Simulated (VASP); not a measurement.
Runs of VASP 6.6.1 on As3I. The structure is that of space group P4/mmm (No. 123), or close to it. The cells are those of the table. 

```tsv
task	cell	k mesh	cutoff (eV)	gap on the mesh (eV)	pressure (GPa)	relaxed volume (Å³/atom)
single point	a = 5.110, b = 5.110, c = 3.444 Å, 4 atoms	10 × 10 × 14	520	none	0.0	-
single point	a = 4.911, b = 4.911, c = 3.700 Å, 4 atoms	4 × 4 × 4	520	none	-0.1	-
single point	a = 4.984, b = 4.984, c = 3.610 Å, 4 atoms	4 × 4 × 6	520	none	-0.1	-
relaxation of cell and atoms	relaxed from a = 4.911, b = 4.911, c = 3.700 Å, 4 atoms	4 × 4 × 6	600	none	-0.2	(a)
relaxation of cell and atoms	relaxed from a = 4.984, b = 4.984, c = 3.610 Å, 4 atoms	10 × 10 × 14	600	none	0.0	22.48
```

Alike in all rows: level PBE; potentials or basis VASP PAW PBE potentials, release 64 (As, I); no spin polarisation; smearing gaussian 0.1 eV.

Task: Estimate the missing entries.

Result: (a) 22.44.

Caveats: some runs use coarse meshes; spin-orbit coupling is left out, which moves the levels of the heavy elements.

A k mesh can miss the band edges, and the runs leave out spin-orbit coupling on As, I.

A gap of «none» marks levels without a gap at the run's occupations.

Wall time of the runs with 4 atoms in the input: PBE single point (3 runs), 21 s to 3.5 min each; PBE cell relaxation (2 runs), 81 s to 11 min each. They ran on one MPI rank of Intel Xeon Platinum 8488C (Sapphire Rapids). Launch command: `mpirun -np 1 vasp_std > vasp.out`. Each time covers all that its run computed. The hosts were shared with other jobs.
